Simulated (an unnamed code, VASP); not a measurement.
Two plane-wave programs on ZnS

Contents of POSCAR:

```
ZnS
1.0
    0.0000000000      2.7046500000      2.7046500000
    2.7046500000      0.0000000000      2.7046500000
    2.7046500000      2.7046500000      0.0000000000
Zn S
1 1
Direct
    0.0831900616      0.0831900616     -0.2008385749
    0.7500000000      0.7500000000      0.7500000000
```

File INCAR.step1:

```
  PREC = Accurate
  ENCUT = 520
  ISMEAR = 0
  SIGMA = 0.05
  LREAL = False
  LASPH = True
  NELM = 60
  NBANDS = 16
  GGA = PE
  ALGO = Normal
  EDIFF = 1E-4
  LWAVE = True
  LCHARG = False
```

The input INCAR.step2:

```
  PREC = Accurate
  ENCUT = 520
  EDIFF = 1E-6
  ISMEAR = 0
  SIGMA = 0.05
  LREAL = False
  LASPH = True
  NELM = 60
  ALGO = Normal
  ISIF = 2
  LWAVE = False
  LCHARG = True
  METAGGA = R2SCAN
  LMIXTAU = True
  LELF = True
  LVHAR = True
  NBANDS = 16
  ISTART = 1
```

KPOINTS

```
regular mesh
0
Gamma
  8 8 8
```

Input for the unnamed code:

```yaml
crystal:
  lattice:
    - [0.0, 2.70465, 2.70465]
    - [2.70465, 0.0, 2.70465]
    - [2.70465, 2.70465, 0.0]
  atoms:
    - { symbol: Zn, position: [0.0831900616, 0.0831900616, -0.2008385749] }
    - { symbol: S, position: [0.75, 0.75, 0.75] }
basis:
  ecutwfc: 500
kpoints:
  mp_grid: { grid: [8, 8, 8] }
hamiltonian:
  xc: r2scan
scf:
  occupations: { method: gaussian, width: 0.05 }
output:
  forces: true
  stress: true
  eigenvalues: true
```

Alike in both runs: task single point; functional r2SCAN; k mesh 8 × 8 × 8; occupations gaussian, width 0.05 eV; no spin polarisation.

|  | VASP | unnamed code |
| --- | --- | --- |
| version | VASP 6.6.1 | unnamed code |
| potentials or method | VASP PAW PBE potentials, release 64 (Zn, S) | scalar-relativistic, plane waves, PAW |
| plane-wave cutoff (eV) | 520 | 500 |
| valence electrons in the cell | 18 | 18 |

|  | VASP | unnamed code | unnamed code less VASP |
| --- | --- | --- | --- |
| gap on the k mesh at the Fermi level (eV) | 2.75 | 2.74 | -0.009 |
| least direct gap on the mesh (eV) | 2.77 | 2.75 | -0.012 |
| pressure (GPa) | 4.5 | 4.3 | -0.13 |
| traceless stress, the component that is largest in VASP (GPa) | -5.44 | -5.32 | +0.123 |
| rms of the force components (eV/Å) | 0.720 | 0.712 | -0.0081 |

VASP's potentials were made for PBE, not for r2SCAN. Atom by atom the forces differ by 0.008 eV/Å (rms over components).

Time and hardware:

|  | unnamed code | VASP |
| --- | --- | --- |
| wall time | 19 s | not given |
| run on | 1 thread | 1 core |
| processor | Arm Neoverse V1 | Intel Xeon 8259CL |
| launch command | `dft run input.yaml --threads 1 --pin off --max-ram 2560MiB --backend cpu --events-out ev --progress --plain --runs-dir out` | `mpirun -np 1 vasp_std > vasp.out` |

Each time is that of a single run on a shared host, so it is rough. A time includes anything else that the run computed. The unnamed code was a development build. These times show the scale of the cost.
